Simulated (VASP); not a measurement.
Set up this calculation in VASP 6.6.1, as the native input.

```yaml
Task: electric field gradients
Functional: LDA
Potentials_or_basis: VASP PAW LDA potentials, release 64 (Ba_sv, O)
Cutoff: 520 eV
k_mesh: 8 × 8 × 8
Occupations: fermi-dirac, width 0.02 eV
Spin: no spin polarisation
Dipole_correction: no
Further_INCAR_settings: ALGO = Normal; EDIFF = 1e-08; NBANDS = 15
```

The structure of BaO lies in POSCAR:

```
BaO
1.0
    0.0000000000      2.7408026069      2.7408026069
    2.7408026069      0.0000000000      2.7408026069
    2.7408026069      2.7408026069      0.0000000000
Ba O
1 1
Direct
    0.0000000000      0.0000000000      0.0000000000
    0.5000000000      0.5000000000      0.5000000000
```

One way to write it, as run:

INCAR

```
SYSTEM = BaO
  PREC = Accurate
  ENCUT = 520
  EDIFF = 1E-8
  ISMEAR = -1
  SIGMA = 0.02
  LREAL = .FALSE.
  LASPH = .TRUE.
  NELM = 120
  ALGO = Normal
  ISIF = 2
  LWAVE = .FALSE.
  LCHARG = .FALSE.
  GGA = CA
  LEFG = .TRUE.
  NBANDS = 15
  GGA_COMPAT = .FALSE.
```

KPOINTS

```
regular mesh
0
G
  8 8 8
  0 0 0
```

Potentials or basis: VASP PAW LDA potentials, release 64 (Ba_sv, O).

Command:

```console
$ cat potpaw_LDA.64/Ba_sv/POTCAR potpaw_LDA.64/O/POTCAR > POTCAR
$ mpirun -np 1 vasp_std > vasp.out
```

It gave:

The pressure is -0.1 GPa and the band gap on the k mesh is 1.71 eV. The largest electric field gradient by atom is under 0.05 V/Å² on every atom.

Caveat: spin-orbit coupling is left out, which moves the levels of the heavy elements.

Run time: 28 s on 1 thread of Intel(R) Xeon(R) Platinum 8175M CPU @ 2.50GHz (Skylake/Cascade Lake), on a shared host, peak memory 0.15 GiB.
